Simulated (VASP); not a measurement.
# AlN in VASP: further runs

Runs on AlN. Level: PBE+D3(BJ). Tasks: single point.

Program: VASP 6.6.1. These are calculated values, not measurements. Logs are shortened: lines on timing, memory, paths and dates and some standing lists are left out, and cuts for length are marked.

## 1. The cell of the first run

The cell holds a slab with vacuum, 4 atoms: a = 3.121 Å, b = 3.121 Å, c = 17.500 Å, α = 90.00°, β = 90.00°, γ = 120.00°.

## 2. Single point, PBE+D3(BJ) (layers slid over each other)

File INCAR:

```
SYSTEM = AlN
PREC = Accurate
ENCUT = 520
EDIFF = 1E-6
ISMEAR = 0
SIGMA = 0.05
LREAL = .False.
LASPH = .True.
NELM = 120
ALGO = Normal
ISIF = 2
LWAVE = .False.
LCHARG = .True.
LDIPOL = .True.
IDIPOL = 3
DIPOL = 0.5 0.5 0.372
GGA = PE
IVDW = 12
LELF = .True.
LVHAR = .True.
LVACPOTAV = .True.
NBANDS = 16
GGA_COMPAT = .False.
NELMDL = -8
```

File KPOINTS:

```
Automatic mesh
0
Gamma
  9 9 1
  0 0 0
```

File POSCAR:

```
AlN
1.0
    3.1210849907      0.0000000000      0.0000000000
   -1.5605424954      2.7029388893      0.0000000000
    0.0000000000      0.0000000000     17.5000000000
Al N
2 2
Direct
    0.3333333333      0.6666666667      0.2571428571
    0.7777777778      0.2222222222      0.4868571429
    0.6666666667      0.3333333333      0.2571428571
    0.4444444444      0.5555555556      0.4868571429
```

Potentials or basis: VASP PAW PBE potentials, release 64 (Al, N).

Launch:

```sh
> cat potpaw_PBE.64/Al/POTCAR potpaw_PBE.64/N/POTCAR > POTCAR
> mpirun -np 1 vasp_std > vasp.out
```

OUTCAR:

```text
SYSTEM = AlN
   PREC = Accurate
   ENCUT = 520
   EDIFF = 1E-6
   ISMEAR = 0
   LREAL = .False.
   LASPH = .True.
   NELM = 120
   ISIF = 2
   GGA = PE
   IVDW = 12
   NELMDL = -8
 IVDW          = 12

 ion  position               nearest neighbor table
   1  0.333  0.667  0.257-   3 1.80   3 1.80   3 1.80
   2  0.778  0.222  0.487-   4 1.80   4 1.80   4 1.80
   3  0.667  0.333  0.257-   1 1.80   1 1.80   1 1.80
   4  0.444  0.556  0.487-   2 1.80   2 1.80   2 1.80

  LATTYP: Found a hexagonal cell.
 ALAT       =     3.1210849907
 C/A-ratio  =     5.6070244970

  Lattice vectors:

 A1 = (   3.1210849907,   0.0000000000,   0.0000000000)
 A2 = (  -1.5605424954,   2.7029388893,   0.0000000000)
 A3 = (   0.0000000000,   0.0000000000,  17.5000000000)

Analysis of symmetry for initial positions (statically):
=====================================================================
 Subroutine PRICEL returns:
 Original cell was already a primitive cell.

 Routine SETGRP: Setting up the symmetry group for a
 hexagonal supercell.

 Subroutine GETGRP returns: Found  4 space group operations
 (whereof  2 operations were pure point group operations)
 out of a pool of 24 trial point group operations.

The static configuration has the point symmetry C_1h.
 The point group associated with its full space group is C_2h.

Analysis of symmetry for dynamics (positions and initial velocities):
=====================================================================
 Subroutine PRICEL returns:
 Original cell was already a primitive cell.

 Routine SETGRP: Setting up the symmetry group for a
 hexagonal supercell.

 Subroutine GETGRP returns: Found  4 space group operations
 (whereof  2 operations were pure point group operations)
 out of a pool of 24 trial point group operations.

The dynamic configuration has the point symmetry C_1h.
 The point group associated with its full space group is C_2h.

 Subroutine INISYM returns: Found  4 space group operations
 (whereof  2 operations are pure point group operations),
 and found     1 'primitive' translations

----------------------------------------------------------------------------------------

                                     Primitive cell

  volume of cell :     147.6318

  direct lattice vectors                    reciprocal lattice vectors
     3.121084991  0.000000000  0.000000000     0.320401400  0.184983834  0.000000000
    -1.560542495  2.702938889  0.000000000     0.000000000  0.369967669  0.000000000
     0.000000000  0.000000000 17.500000000     0.000000000  0.000000000  0.057142857
[... 96 lines left out ...]
   TEBEG  =    0.0;   TEEND  =   0.0 temperature during run
   PSTRESS=    0.0 pullay stress
   NELECT =      16.0000    total number of electrons
   NUPDOWN=      -1.0000    fix difference up-down
   EMIN   =  10.00;   EMAX   =-10.00  energy-range for DOS
   EFERMI =   0.00;   METHOD = LEGACY
   ISMEAR =     0;   SIGMA  =   0.05  broadening in eV -4-tet -1-fermi 0-gaus
   EFERMI_NEDOS =   21; number of points for ismear=-14 and -15
   IALGO  =     38    algorithm
   IMIX   =      4    mixing-type and parameters
     AMIX     =   0.40;   BMIX     =  1.00
     AMIX_MAG =   1.60;   BMIX_MAG =  1.00
  volume/ion in A,a.u.               =      36.91       249.07
  Fermi-wavevector in a.u.,A,eV,Ry     =   0.780527  1.474983  8.288984  0.609223
  Thomas-Fermi vector in A             =   1.883857
   LORBIT       =      0    0 simple, 1 ext, 2 COOP (PROOUT), +10 PAW based schemes
   GGA     = PE    functional components
   LHFCALC =     F    Hartree Fock is set to
   AEXX    =    0.0000 exact exchange contribution
   IVDW    =    12    specifies the selected vdW correction
   LEPSILON=     F    determine dielectric tensor
   LRPA    =     F    only Hartree local field effects (RPA)
 non-spin polarized calculation
 Gauss-broadening in eV      SIGMA  =   0.05
  energy-cutoff  :      520.00
  volume of cell :      147.63
 maximum number of plane-waves:      4006
   NGX = 11   NGY = 11   NGZ = 65

 dipolmoment           0.000000      0.000000      0.000045 electrons x Angstroem

 number of electron      15.9999999 magnetization

 dipolmoment           0.000000      0.000000     -0.000000 electrons x Angstroem

 Free energy of the ion-electron system (eV)
  ---------------------------------------------------
  ext. energy  EPLUGINS =         0.00000000
  ---------------------------------------------------
  free energy    TOTEN  =       -27.77132951 eV

  energy without entropy =      -27.77132951  energy(sigma->0) =      -27.77132951

 E-fermi :  -1.8420     XC(G=0):  -4.2971

 val. band max:       -2.0512435123   @ k =   0.3333   0.3333   0.0000
 cond. band min:       0.4441044428   @ k =   0.0000   0.0000   0.0000
 fundamental gap:      2.4953479552
 Fermi energy:        -1.8419627380

 k-point     1 :       0.0000    0.0000    0.0000
  band No.  band energies     occupation
      1     -15.8271      2.00000
      2     -15.7734      2.00000
      3      -4.7574      2.00000
      4      -4.0035      2.00000
      5      -2.8143      2.00000
      6      -2.8113      2.00000
[... 433 lines left out ...]
      3      -6.4087      2.00000
      4      -6.3697      2.00000
      5      -4.8929      2.00000
      6      -4.8462      2.00000
[... 8 lines left out ...]
     15       6.7989      0.00000
     16       7.9608      0.00000

 [... further k-points ...]

------------------------ aborting loop because EDIFF is reached ----------------------------------------

 Edisp (eV)   -0.49191

 E8    (eV) :    -0.1966

  FORCE on cell =-STRESS in cart. coord.  units (eV):
  Direction    XX          YY          ZZ          XY          YZ          ZX
  --------------------------------------------------------------------------------------
  -------------------------------------------------------------------------------------
  Total      -0.04648    -0.05327    -0.59048    -0.00588     0.08535    -0.14783
  in kB      -0.50446    -0.57813    -6.40823    -0.06380     0.92626    -1.60434
  external pressure =       -2.50 kB  Pullay stress =        0.00 kB

 VOLUME and BASIS-vectors are now :
 -----------------------------------------------------------------------------
  energy-cutoff  :      520.00
  volume of cell :      147.63
      direct lattice vectors                 reciprocal lattice vectors
     3.121084991  0.000000000  0.000000000     0.320401400  0.184983834  0.000000000
    -1.560542495  2.702938889  0.000000000     0.000000000  0.369967669  0.000000000
     0.000000000  0.000000000 17.500000000     0.000000000  0.000000000  0.057142857

 POSITION                                       TOTAL-FORCE (eV/Angst)
 -----------------------------------------------------------------------------------
     -0.00000      1.80196      4.50000         0.008980     -0.005184      0.144455
      2.08072      0.60065      8.52000        -0.008980      0.005184     -0.144455
      1.56054      0.90098      4.50000         0.027900     -0.016108     -0.005347
      0.52018      1.50163      8.52000        -0.027900      0.016108      0.005347
 -----------------------------------------------------------------------------------
    total drift:                               -0.000001      0.000001     -0.000013

  FREE ENERGIE OF THE ION-ELECTRON SYSTEM (eV)
  ---------------------------------------------------
  free  energy   TOTEN  =       -28.2632434278 eV

  energy  without entropy=      -28.2632434278  energy(sigma->0) =      -28.26324343

 vacuum level on the upper side and lower side of the slab         3.220         3.220
```

stdout:

```text
POSCAR found type information on POSCAR AlN
 POSCAR found :  2 types and       4 ions
 scaLAPACK will be used
 LDA part: xc-table for (Slater+PW92), standard interpolation
 POSCAR, INCAR and KPOINTS ok, starting setup
 FFT: planning ... GRIDC
 FFT: planning ... GRID_SOFT
 FFT: planning ... GRID
 WAVECAR not read
 entering main loop
 -----------------------------------------------------------------------------
|                                                                             |
|           W    W    AA    RRRRR   N    N  II  N    N   GGGG   !!!           |
|           W    W   A  A   R    R  NN   N  II  NN   N  G    G  !!!           |
|           W    W  A    A  R    R  N N  N  II  N N  N  G       !!!           |
|           W WW W  AAAAAA  RRRRR   N  N N  II  N  N N  G  GGG   !            |
|           WW  WW  A    A  R   R   N   NN  II  N   NN  G    G                |
|           W    W  A    A  R    R  N    N  II  N    N   GGGG   !!!           |
|                                                                             |
|     Did not find any points to average over, which means that no vacuum     |
|     field-free region was found. Please increase the size of  your cell     |
|     in the dimension of the dipole correction to obtain accurate            |
|     workfunction values.                                                    |
|                                                                             |
 -----------------------------------------------------------------------------
```

It took 83 s on 1 thread of Intel Xeon 8481C, shared host; peak memory 0.29 GiB.

What came out:

| Property | Result |
| --- | --- |
| Free energy | -28.2632 eV |
| Largest force | 0.145 eV/Å |
| Band gap on the k mesh | 2.50 eV (least direct gap 3.25 eV) |
| Dispersion energy per atom | -0.123 eV |

Forces in eV/Å, atoms in the order of the input:
```
Al   0.009 -0.005  0.144
Al  -0.009  0.005 -0.144
N    0.028 -0.016 -0.005
N   -0.028  0.016  0.005
```

Caveat: the cell differs from its parent crystal (layers slid over each other).

## 3. Single point, PBE+D3(BJ) (layers slid over each other)

File INCAR:

```
PREC = Accurate
ENCUT = 520
EDIFF = 1E-6
ISMEAR = 0
SIGMA = 0.05
LREAL = F
LASPH = T
NELM = 120
ALGO = Normal
ISIF = 2
LWAVE = F
LCHARG = F
LDIPOL = T
IDIPOL = 3
DIPOL = 0.5 0.5 0.409
GGA = PE
IVDW = 12
NBANDS = 16
GGA_COMPAT = F
NELMDL = -8
```

File KPOINTS:

```
regular mesh
0
Gamma
  9 9 1
```

File POSCAR:

```
AlN
1.0
    3.1210849907      0.0000000000      0.0000000000
   -1.5605424954      2.7029388893      0.0000000000
    0.0000000000      0.0000000000     17.5000000000
Al N
2 2
Direct
    0.3333333333      0.6666666667      0.2571428571
    1.1111111111     -0.1111111111      0.5600000000
    0.6666666667      0.3333333333      0.2571428571
    0.7777777778      0.2222222222      0.5600000000
```

Potentials or basis: VASP PAW PBE potentials, release 64 (Al, N).

Launch:

```sh
> cat potpaw_PBE.64/Al/POTCAR potpaw_PBE.64/N/POTCAR > POTCAR
> mpirun -np 1 vasp_std > vasp.out
```

It took 65 s on 1 thread of Intel Xeon 8481C, shared host; peak memory 0.28 GiB.

The run converged. Its results:

| Item | Value |
| --- | --- |
| Free energy | -28.1583 eV |
| Largest force | 0.032 eV/Å |
| Band gap on the k mesh | 2.60 eV (least direct gap 3.33 eV) |
| Dispersion energy per atom | -0.105 eV |

Forces on the atoms (eV/Å):
```
Al   0.001  0.000  0.032
Al  -0.001  0.000 -0.032
N   -0.001  0.000  0.005
N    0.001  0.000 -0.005
```

Levels at points of the mesh, in eV from the valence-band top:
```tsv
k point	band 5	band 6	band 7	band 8	band 9	band 10	band 11	band 12
(0.00, 0.00, 0.00)	-0.73	-0.73	-0.73	-0.73	2.60	3.35	4.83	5.79
```

Caveat: the cell differs from its parent crystal (layers slid over each other).

## 4. Single point, PBE+D3(BJ) (layers slid over each other)

File INCAR:

```
ALGO = Normal ; DIPOL = 0.5 0.5 0.372
EDIFF = 1E-6 ; ENCUT = 520
GGA = PE ; GGA_COMPAT = False
IDIPOL = 3 ; ISIF = 2
ISMEAR = 0 ; IVDW = 12
LASPH = True ; LCHARG = False
LDIPOL = True ; LREAL = False
LWAVE = False ; NBANDS = 16
NELM = 120 ; NELMDL = -8
PREC = Accurate ; SIGMA = 0.05
```

File KPOINTS:

```
k-points
0
Gamma
  9 9 1
```

File POSCAR:

```
AlN
1.0
    3.1210849907      0.0000000000      0.0000000000
   -1.5605424954      2.7029388893      0.0000000000
    0.0000000000      0.0000000000     17.5000000000
Al N
2 2
Direct
    0.3333333333      0.6666666667      0.2571428571
    0.4444444444      0.5555555556      0.4868571429
    0.6666666667      0.3333333333      0.2571428571
    0.1111111111      0.8888888889      0.4868571429
```

Launch:

```sh
> cat potpaw_PBE.64/Al/POTCAR potpaw_PBE.64/N/POTCAR > POTCAR
> mpirun -np 1 vasp_std > vasp.out
```

Run time: 99 s. Hardware: 1 thread of Intel Xeon 8481C, shared host; peak memory 0.28 GiB.

It converged, with:

* Free energy: -28.2407 eV
* Largest force: 0.101 eV/Å
* Band gap on the k mesh: 2.49 eV (least direct gap 3.23 eV)
* Dispersion energy per atom: -0.123 eV

Forces in eV/Å, atoms in the order of the input:
```
Al  -0.019  0.011  0.099
Al   0.019 -0.011 -0.099
N   -0.008  0.004 -0.011
N    0.008 -0.004  0.011
```

Levels at points of the mesh, in eV from the valence-band top:
| k point | band 5 | band 6 | band 7 | band 8 | band 9 | band 10 | band 11 | band 12 |
| --- | --- | --- | --- | --- | --- | --- | --- | --- |
| (0.00, 0.00, 0.00) | -0.75 | -0.75 | -0.74 | -0.74 | 2.49 | 3.75 | 4.97 | 5.90 |

Caveat: the cell differs from its parent crystal (layers slid over each other).

## 5. Single point, PBE+D3(BJ) (layers slid over each other)

File INCAR:

```
SYSTEM = AlN
ALGO = Normal ; DIPOL = 0.5 0.5 0.391
EDIFF = 1E-6 ; ENCUT = 520
GGA = PE ; GGA_COMPAT = .False.
IDIPOL = 3 ; ISIF = 2
ISMEAR = 0 ; IVDW = 12
LASPH = .True. ; LCHARG = .False.
LDIPOL = .True. ; LREAL = .False.
LWAVE = .False. ; NBANDS = 16
NELM = 120 ; NELMDL = -8
PREC = Accurate ; SIGMA = 0.05
```

File KPOINTS:

```
k-points
0
Gamma
  9 9 1
  0 0 0
```

File POSCAR:

```
AlN
1.0
    3.1210849907      0.0000000000      0.0000000000
   -1.5605424954      2.7029388893      0.0000000000
    0.0000000000      0.0000000000     17.5000000000
Al N
2 2
Direct
    0.3333333333      0.6666666667      0.2571428571
    0.7777777778      0.2222222222      0.5257142857
    0.6666666667      0.3333333333      0.2571428571
    0.4444444444      0.5555555556      0.5257142857
```

Launch:

```sh
> cat potpaw_PBE.64/Al/POTCAR potpaw_PBE.64/N/POTCAR > POTCAR
> mpirun -np 1 vasp_std > vasp.out
```

Run time: 62 s. Hardware: 1 thread of Intel Xeon 8481C, shared host; peak memory 0.28 GiB.

The run converged. Its results:

```
Free energy                : -28.1929 eV
Largest force              : 0.066 eV/Å
Band gap on the k mesh     : 2.55 eV (least direct gap 3.28 eV)
Dispersion energy per atom : -0.111 eV
```

Forces on the atoms (eV/Å):
```
Al   0.002 -0.001  0.066
Al  -0.002  0.001 -0.066
N    0.005 -0.003  0.007
N   -0.005  0.003 -0.007
```

Levels at points of the mesh, in eV from the valence-band top:
```csv
k point,band 5,band 6,band 7,band 8,band 9,band 10,band 11,band 12
"(0.00, 0.00, 0.00)",-0.73,-0.73,-0.73,-0.73,2.55,3.51,4.90,5.83
```

Caveat: the cell differs from its parent crystal (layers slid over each other).

## 6. Overview

```tsv
cell	gap on the mesh (eV)	largest force (eV/Å)
as given, atomic positions A	2.50	0.14
as given, atomic positions B	2.60	0.03
as given, atomic positions C	2.49	0.10
as given, atomic positions D	2.55	0.07
```

Alike in all rows: task single point; level PBE+D3(BJ); potentials or basis VASP PAW PBE potentials, release 64 (Al, N); no spin polarisation; k mesh 9 × 9 × 1; cutoff (eV) 520; smearing gaussian 0.05 eV.

Absolute energies hang on the potentials; compare differences alone.
